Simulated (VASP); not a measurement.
GaSbH3: single point with PBE

The system is GaSbH3, a wire with vacuum.

```
Ga Sb H
1.0
    14.00000    0.00000    0.00000
     0.00000   15.90000    0.00000
     0.00000    0.00000    4.39385
Ga Sb H
2 2 6
Direct
  0.57846 0.54631 0.00000
  0.42154 0.35091 0.50000
  0.57846 0.64401 0.50000
  0.42154 0.44861 0.00000
  0.67003 0.48930 0.00000
  0.47873 0.70610 0.50000
  0.67819 0.70610 0.50000
  0.51310 0.29390 0.50000
  0.32997 0.29390 0.50000
  0.32181 0.51070 0.00000
```

- Program: VASP 6.6.1
- Task: single point
- Functional: PBE
- Potentials or basis: VASP PAW PBE potentials, release 64 (Ga_d, Sb, H)
- Cutoff: 520 eV
- k mesh: 1 × 1 × 12
- Occupations: gaussian, width 0.05 eV
- Spin: no spin polarisation

```
Largest force          : 0.825 eV/Å
Band gap on the k mesh : 1.85 eV
```

Forces in eV/Å, atoms in the order of the input:
```
Ga  -0.377 -0.223  0.000
Ga  -0.105 -0.452  0.000
Sb   0.016 -0.824  0.000
Sb   0.445 -0.127  0.000
H   -0.009  0.191  0.000
H    0.221  0.292  0.000
H   -0.159  0.394  0.000
H    0.212  0.324  0.000
H   -0.217  0.266  0.000
H   -0.027  0.159  0.000
```

Levels at points of the mesh, in eV from the valence-band top:
| k point | band 17 | band 18 | band 19 | band 20 | band 21 | band 22 | band 23 | band 24 | band 25 | band 26 |
| --- | --- | --- | --- | --- | --- | --- | --- | --- | --- | --- |
| (0.00, 0.00, 0.00) | -2.50 | -1.47 | -1.15 | -0.93 | 0.00 | 1.85 | 2.57 | 3.10 | 3.42 | 3.76 |
| (0.00, 0.00, 0.50) | -3.17 | -2.43 | -1.56 | -1.45 | -1.34 | 2.75 | 2.80 | 3.40 | 3.80 | 4.36 |

Run time: 3.6 min on 1 thread of AMD EPYC 9R45 96-Core Processor (Zen 5), with other jobs on the host, peak memory 0.96 GiB.

Caveat: spin-orbit coupling is left out, which moves the levels of the heavy elements.
